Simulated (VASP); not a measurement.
# Te2Mo in VASP: further runs

Aim: see how the results for Te2Mo move with the level of theory and the settings. Levels: PBE, r2SCAN. Tasks: single point.

Program: VASP 6.6.1. These are calculated values, not measurements. Logs are shortened: lines on timing, memory, paths and dates and some standing lists are left out, and cuts for length are marked.

## Step 1: The cell of the first run

The cell holds a slab with vacuum, 3 atoms: a = 3.530 Å, b = 3.530 Å, c = 30.998 Å, α = 90.00°, β = 90.00°, γ = 120.00°.

## Step 2: Single point, PBE

File INCAR:

```
PREC = Accurate
ENCUT = 520
EDIFF = 1E-6
ISMEAR = -1
SIGMA = 0.02
LREAL = False
LASPH = True
NELM = 80
ALGO = Normal
ISIF = 2
LWAVE = False
LCHARG = True
LDIPOL = True
IDIPOL = 3
DIPOL = 0.5 0.5 0.290
GGA = PE
LELF = True
LVHAR = True
LVACPOTAV = True
NBANDS = 20
```

File KPOINTS:

```
Automatic mesh
0
Gamma
  12 12 1
```

File POSCAR:

```
Te2Mo
1.0
    3.5304964801      0.0000000000      0.0000000000
   -1.7652482400      3.0574996398      0.0000000000
    0.0000000000      0.0000000000     30.9977795776
Mo Te
1 2
Direct
    0.0000000000      0.0000000000      0.2903433769
    0.3333333333      0.6666666667      0.3493059998
    0.6666666667      0.3333333333      0.2313807541
```

Potentials or basis: VASP PAW PBE potentials, release 64 (Mo_sv, Te).

Command:

```console
cat potpaw_PBE.64/Mo_sv/POTCAR potpaw_PBE.64/Te/POTCAR > POTCAR
mpirun -np 1 vasp_std > vasp.out
```

OUTCAR:

```text
PREC = Accurate
   ENCUT = 520
   EDIFF = 1E-6
   ISMEAR = -1
   LREAL = False
   LASPH = True
   NELM = 80
   ISIF = 2
   GGA = PE

 ion  position               nearest neighbor table
   1  0.000  0.000  0.290-   3 2.74   3 2.74   3 2.74   2 2.74   2 2.74   2 2.74
   2  0.333  0.667  0.349-   1 2.74   1 2.74   1 2.74
   3  0.667  0.333  0.231-   1 2.74   1 2.74   1 2.74

  LATTYP: Found a hexagonal cell.
 ALAT       =     3.5304964801
 C/A-ratio  =     8.7800058015

  Lattice vectors:

 A1 = (   3.5304964801,   0.0000000000,   0.0000000000)
 A2 = (  -1.7652482400,   3.0574996398,   0.0000000000)
 A3 = (   0.0000000000,   0.0000000000,  30.9977795776)

Analysis of symmetry for initial positions (statically):
=====================================================================
 Subroutine PRICEL returns:
 Original cell was already a primitive cell.

 Routine SETGRP: Setting up the symmetry group for a
 hexagonal supercell.

 Subroutine GETGRP returns: Found 12 space group operations
 (whereof  6 operations were pure point group operations)
 out of a pool of 24 trial point group operations.

The static configuration has the point symmetry C_3v.
 The point group associated with its full space group is D_3d.

Analysis of symmetry for dynamics (positions and initial velocities):
=====================================================================
 Subroutine PRICEL returns:
 Original cell was already a primitive cell.

 Routine SETGRP: Setting up the symmetry group for a
 hexagonal supercell.

 Subroutine GETGRP returns: Found 12 space group operations
 (whereof  6 operations were pure point group operations)
 out of a pool of 24 trial point group operations.

The dynamic configuration has the point symmetry C_3v.
 The point group associated with its full space group is D_3d.

 Subroutine INISYM returns: Found 12 space group operations
 (whereof  6 operations are pure point group operations),
 and found     1 'primitive' translations

----------------------------------------------------------------------------------------

                                     Primitive cell

  volume of cell :     334.6053

  direct lattice vectors                    reciprocal lattice vectors
     3.530496480  0.000000000  0.000000000     0.283246282  0.163532317  0.000000000
    -1.765248240  3.057499640  0.000000000     0.000000000  0.327064634  0.000000000
     0.000000000  0.000000000 30.997779578     0.000000000  0.000000000  0.032260375

  length of vectors
     3.530496480  3.530496480 30.997779578     0.327064634  0.327064634  0.032260375

  position of ions in fractional coordinates (direct lattice)
     0.000000000  0.000000000  0.290343377
     0.333333333  0.666666667  0.349306000
     0.666666667  0.333333333  0.231380754

  ion indices of the primitive-cell ions
   primitive index   ion index
                 1           1
                 2           2
                 3           3

----------------------------------------------------------------------------------------

 KPOINTS: Automatic mesh

Automatic generation of k-mesh.
 Grid dimensions read from file:
 generate k-points for:   12   12    1

 Generating k-lattice:

  Cartesian coordinates                     Fractional coordinates (reciprocal lattice)
     0.023603857  0.013627693  0.000000000     0.083333333 -0.000000000  0.000000000
     0.000000000  0.027255386  0.000000000     0.000000000  0.083333333  0.000000000
     0.000000000  0.000000000  0.032260375     0.000000000  0.000000000  1.000000000

  Length of vectors
     0.027255386  0.027255386  0.032260375

  Shift w.r.t. Gamma in fractional coordinates (k-lattice)
     0.000000000  0.000000000  0.000000000

 Subroutine IBZKPT returns following result:
 ===========================================

 Found     19 irreducible k-points:

 Following reciprocal coordinates:
            Coordinates               Weight
  0.000000  0.000000  0.000000      1.000000
  0.083333  0.000000  0.000000      6.000000
  0.166667  0.000000  0.000000      6.000000
  0.250000  0.000000  0.000000      6.000000
  0.333333  0.000000  0.000000      6.000000
  0.416667 -0.000000  0.000000      6.000000
[... 11 lines left out ...]
  0.333333  0.250000  0.000000     12.000000
  0.333333  0.333333  0.000000      2.000000
   k-points           NKPTS =     19   k-points in BZ     NKDIM =     19   number of bands    NBANDS=     20
   number of dos      NEDOS =    301   number of ions     NIONS =      3
   total plane-waves  NPLWV = 188160
   dimension x,y,z NGX =    28 NGY =   28 NGZ =  240
   dimension x,y,z NGXF=    56 NGYF=   56 NGZF=  480
   ions per type =               1   2
   NGX,Y,Z   is equivalent  to a cutoff of  13.18, 13.18, 12.87 a.u.
   NGXF,Y,Z  is equivalent  to a cutoff of  26.37, 26.37, 25.74 a.u.
 SYSTEM =  unknown system
   PREC   = accura    normal or accurate (medium, high low for compatibility)
   ISTART =      0    job   : 0-new  1-cont  2-samecut
   ICHARG =      2    charge: 1-file 2-atom 10-const
   ISPIN  =      1    spin polarized calculation?
   LNONCOLLINEAR =      F non collinear calculations
   LSORBIT =      F    spin-orbit coupling
   LASPH  =      T    aspherical Exc in radial PAW
   ENCUT  =  520.0 eV  38.22 Ry    6.18 a.u.   6.56  6.56 57.64*2*pi/ulx,y,z
   NELM   =     80;   NELMIN=  2; NELMDL= -5     # of ELM steps
   EDIFF  = 0.1E-05   stopping-criterion for ELM
   LREAL  =      F    real-space projection
   EDIFFG = 0.1E-04   stopping-criterion for IOM
   NSW    =      0    number of steps for IOM
   IBRION =     -1    ionic relax: 0-MD 1-quasi-New 2-CG
   NFREE  =      0    steps in history (QN), initial steepest desc. (CG)
   ISIF   =      2    stress and relaxation
   ISYM   =      2    0-nonsym 1-usesym 2-fastsym
   POTIM  = 0.5000    time-step for ionic-motion
   TEBEG  =    0.0;   TEEND  =   0.0 temperature during run
   PSTRESS=    0.0 pullay stress
   NELECT =      26.0000    total number of electrons
   NUPDOWN=      -1.0000    fix difference up-down
   EMIN   =  10.00;   EMAX   =-10.00  energy-range for DOS
   EFERMI =   0.00;   METHOD = LEGACY
   ISMEAR =    -1;   SIGMA  =   0.02  broadening in eV -4-tet -1-fermi 0-gaus
   EFERMI_NEDOS =   21; number of points for ismear=-14 and -15
   IALGO  =     38    algorithm
   IMIX   =      4    mixing-type and parameters
     AMIX     =   0.40;   BMIX     =  1.00
     AMIX_MAG =   1.60;   BMIX_MAG =  1.00
  volume/ion in A,a.u.               =     111.54       752.68
  Fermi-wavevector in a.u.,A,eV,Ry     =   0.698589  1.320142  6.640003  0.488026
  Thomas-Fermi vector in A             =   1.782234
   LORBIT       =      0    0 simple, 1 ext, 2 COOP (PROOUT), +10 PAW based schemes
   GGA     = PE    functional components
   LHFCALC =     F    Hartree Fock is set to
   AEXX    =    0.0000 exact exchange contribution
   IVDW    =     0    specifies the selected vdW correction
   LEPSILON=     F    determine dielectric tensor
   LRPA    =     F    only Hartree local field effects (RPA)
 non-spin polarized calculation
  energy-cutoff  :      520.00
  volume of cell :      334.61
 maximum number of plane-waves:      9115
 NGX is ok and might be reduce to    28
   NGX = 13   NGY = 13   NGZ =115

 dipolmoment           0.000000      0.000000     -0.000007 electrons x Angstroem

 number of electron      25.9999999 magnetization

 dipolmoment           0.000000      0.000000      0.000004 electrons x Angstroem

 Free energy of the ion-electron system (eV)
  ---------------------------------------------------
  ext. energy  EPLUGINS =         0.00000000
  ---------------------------------------------------
  free energy    TOTEN  =       -17.49930933 eV

  energy without entropy =      -17.49761169  energy(sigma->0) =      -17.49846051

 E-fermi :  -1.3256     XC(G=0):  -2.7540

 val. band max:       -1.3714813480   @ k =   0.2500   0.2500   0.0000
 cond. band min:      -1.3193565547   @ k =   0.2500   0.2500   0.0000
 fundamental gap:      0.0521247933
 Fermi energy:        -1.3256237725

 k-point     1 :       0.0000    0.0000    0.0000
  band No.  band energies     occupation
      1     -62.7068      2.00000
      2     -36.7973      2.00000
      3     -36.7778      2.00000
      4     -36.7778      2.00000
      5     -14.5679      2.00000
      6     -13.7374      2.00000
[... 12 lines left out ...]
     19       2.4205      0.00000
     20       2.9159      0.00000

 k-point     2 :       0.0833    0.0000    0.0000
  band No.  band energies     occupation
      1     -62.7062      2.00000
      2     -36.7955      2.00000
      3     -36.7861      2.00000
      4     -36.7798      2.00000
      5     -14.4682      2.00000
      6     -13.6739      2.00000
[... 12 lines left out ...]
     19       2.5488      0.00000
     20       3.0302      0.00000

 k-point     3 :       0.1667    0.0000    0.0000
  band No.  band energies     occupation
      1     -62.7045      2.00000
      2     -36.8087      2.00000
      3     -36.7905      2.00000
      4     -36.7851      2.00000
      5     -14.1779      2.00000
      6     -13.4903      2.00000
[... 12 lines left out ...]
     19       2.9056      0.00000
     20       3.3647      0.00000

 k-point     4 :       0.2500    0.0000    0.0000
  band No.  band energies     occupation
      1     -62.7022      2.00000
      2     -36.8394      2.00000
      3     -36.7923      2.00000
      4     -36.7837      2.00000
      5     -13.7281      2.00000
      6     -13.2083      2.00000
[... 314 lines left out ...]
 k-point    18 :       0.3333    0.2500    0.0000
  band No.  band energies     occupation
      1     -62.6967      2.00000
      2     -36.8780      2.00000
      3     -36.8429      2.00000
      4     -36.7678      2.00000
      5     -12.3333      2.00000
      6     -12.2263      2.00000
[... 12 lines left out ...]
     19       4.1983      0.00000
     20       4.9156      0.00000

 k-point    19 :       0.3333    0.3333    0.0000
  band No.  band energies     occupation
      1     -62.6964      2.00000
      2     -36.8630      2.00000
      3     -36.8630      2.00000
      4     -36.7669      2.00000
      5     -12.1966      2.00000
      6     -12.1966      2.00000
[... 12 lines left out ...]
     19       4.8926      0.00000
     20       4.8926      0.00000

------------------------ aborting loop because EDIFF is reached ----------------------------------------

  FORCE on cell =-STRESS in cart. coord.  units (eV):
  Direction    XX          YY          ZZ          XY          YZ          ZX
  --------------------------------------------------------------------------------------
  -------------------------------------------------------------------------------------
  Total        0.0497161      0.0497161      0.9372096      0.0000000     -0.0000000      0.0000000
  in kB        0.2380534      0.2380534      4.4876040      0.0000000     -0.0000000      0.0000000
  external PRESSURE =       1.6545703 kB  Pullay stress =       0.0000000 kB

 VOLUME and BASIS-vectors are now :
 -----------------------------------------------------------------------------
  energy-cutoff  :      520.00
  volume of cell :      334.61
      direct lattice vectors                 reciprocal lattice vectors
     3.530496480  0.000000000  0.000000000     0.283246282  0.163532317  0.000000000
    -1.765248240  3.057499640  0.000000000     0.000000000  0.327064634  0.000000000
     0.000000000  0.000000000 30.997779578     0.000000000  0.000000000  0.032260375

 POSITION                                       TOTAL-FORCE (eV/Angst)
 -----------------------------------------------------------------------------------
      0.00000      0.00000      9.00000        -0.000000      0.000000     -0.000000
     -0.00000      2.03833     10.82771        -0.000000      0.000000      0.259256
      1.76525      1.01917      7.17229         0.000000     -0.000000     -0.259256
 -----------------------------------------------------------------------------------
    total drift:                               -0.000000     -0.000000      0.000069

  FREE ENERGIE OF THE ION-ELECTRON SYSTEM (eV)
  ---------------------------------------------------
  free  energy   TOTEN  =       -17.4993093325 eV

  energy  without entropy=      -17.4976116931  energy(sigma->0) =      -17.49846051

 vacuum level on the upper side and lower side of the slab         2.891         2.891
```

It took 5.5 min on 1 thread of Intel Xeon 8259CL, shared host; peak memory 0.51 GiB.

What came out:

* Free energy: -17.4993 eV
* Largest force: 0.259 eV/Å
* Band gap on the k mesh: zero (bands 13 and 14 overlap by 0.18 eV)

Forces in eV/Å, atoms in the order of the input:
```
Mo   0.000  0.000  0.000
Te   0.000  0.000  0.259
Te   0.000  0.000 -0.259
```

Caveat: spin-orbit coupling is left out, which moves the levels of the heavy elements.

## Step 3: Single point, r2SCAN

POSCAR is that of step 2.

File INCAR.step1:

```
ALGO     = Normal         # electronic algorithm
DIPOL    = 0.5 0.5 0.290
EDIFF    = 1E-4           # SCF threshold, eV
ENCUT    = 520            # plane-wave cutoff, eV
GGA      = PE             # functional
IDIPOL   = 3            
ISMEAR   = -1             # smearing method
LASPH    = T              # aspherical terms in the spheres
LCHARG   = F              # write CHGCAR
LDIPOL   = T            
LREAL    = F              # projectors in reciprocal space
LWAVE    = T              # write WAVECAR
NBANDS   = 20             # bands
NELM     = 100            # most SCF steps
PREC     = Accurate       # precision mode
SIGMA    = 0.02           # smearing width, eV
```

File INCAR.step2:

```
ALGO     = Normal         # electronic algorithm
DIPOL    = 0.5 0.5 0.290
EDIFF    = 1E-6           # SCF threshold, eV
ENCUT    = 520            # plane-wave cutoff, eV
IDIPOL   = 3            
ISIF     = 2              # what is computed and relaxed
ISMEAR   = -1             # smearing method
ISTART   = 1            
LASPH    = T              # aspherical terms in the spheres
LCHARG   = F              # write CHGCAR
LDIPOL   = T            
LMIXTAU  = T            
LREAL    = F              # projectors in reciprocal space
LWAVE    = F              # write WAVECAR
METAGGA  = R2SCAN         # meta-GGA
NBANDS   = 20             # bands
NELM     = 100            # most SCF steps
PREC     = Accurate       # precision mode
SIGMA    = 0.02           # smearing width, eV
```

File KPOINTS:

```
k-points
0
Gamma
  12 12 1
```

Potentials or basis: VASP PAW PBE potentials, release 64 (Mo_sv, Te).

Command:

```console
cat potpaw_PBE.64/Mo_sv/POTCAR potpaw_PBE.64/Te/POTCAR > POTCAR
cp INCAR.step1 INCAR
mpirun -np 1 vasp_std > vasp.out
cp INCAR.step2 INCAR
mpirun -np 1 vasp_std > vasp.out
```

It took 32 min on 1 thread of Intel Xeon 8259CL, shared host; peak memory 0.57 GiB.

It converged, with:

* Free energy: -77.2036 eV
* Largest force: 0.027 eV/Å
* Band gap on the k mesh: zero (bands 13 and 14 overlap by 0.18 eV)

Forces on the atoms (eV/Å):
```
Mo   0.000  0.000  0.000
Te   0.000  0.000  0.027
Te   0.000  0.000 -0.027
```

Levels at points of the mesh, in eV from the Fermi level:
| k point | band 9 | band 10 | band 11 | band 12 | band 13 | band 14 | band 15 | band 16 | band 17 | band 18 |
| --- | --- | --- | --- | --- | --- | --- | --- | --- | --- | --- |
| (0.00, 0.00, 0.00) | -2.78 | -2.78 | -1.25 | -0.93 | -0.93 | 1.23 | 1.23 | 3.65 | 3.65 | 4.00 |
| (0.50, 0.00, 0.00) | -4.08 | -3.21 | -2.62 | -1.95 | -0.91 | 0.59 | 1.09 | 3.02 | 3.06 | 4.44 |

Caveat: the PAW data sets were made with another functional, which shifts forces and pressure a little; spin-orbit coupling is left out, which moves the levels of the heavy elements.

The gap in the log of VASP goes by the Fermi energy; the results here count the filled bands.